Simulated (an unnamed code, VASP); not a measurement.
Si3As2: VASP beside the unnamed code

```xyz
5
Lattice="3.4748 0.0000 0.0000 0.0000 5.9901 0.0000 0.0000 0.0000 7.7517" Properties=species:S:1:pos:R:3 pbc="T T T"
Si    0.0000    1.3616    3.8758
Si    0.0000    4.6285    3.8758
Si    1.7374    2.9950    3.8758
As    0.0000    0.0000    5.7943
As    0.0000    0.0000    1.9574
```

Alike in both runs: functional PBE; k mesh 4 × 4 × 4; occupations gaussian, width 0.1 eV; no spin polarisation.

The unnamed code relaxed the structure, and its values are those at the end. VASP's run is a single point on that final structure, the one shown.

```csv
,VASP,unnamed code
version,VASP 6.6.1,unnamed code
potentials or method,"VASP PAW PBE potentials, release 64 (Si, As)","scalar-relativistic, plane waves, PAW"
plane-wave cutoff (eV),520,420
valence electrons in the cell,22,42
```

```csv
,VASP,unnamed code,unnamed code less VASP
gap on the k mesh at the Fermi level (eV),none,none,-
pressure (GPa),0.2,0.1,-0.09
rms of the force components (eV/Å),0.025,0.001,-0.0243
```

A gap of «none» marks a metal or a gap that the smearing closes. VASP's potentials hold 22 valence electrons a cell and the unnamed code's 42, so a difference there can come from the potentials and not from the codes.

The k mesh is coarse, so the values compare programs but aren't converged.

How long it took:

- unnamed code: 225 s of wall time on 1 thread of an Intel Xeon at 2.7 GHz, started by `dft run input.yaml --threads 1 --pin off --max-ram 2560MiB --backend cpu --events-out ev --progress --plain --runs-dir out`.

Each time is that of a single run on a host shared with other jobs, which can slow it. The unnamed code's time covers its whole relaxation, of 25 steps. The unnamed code was a development build. These times show the scale of the cost.
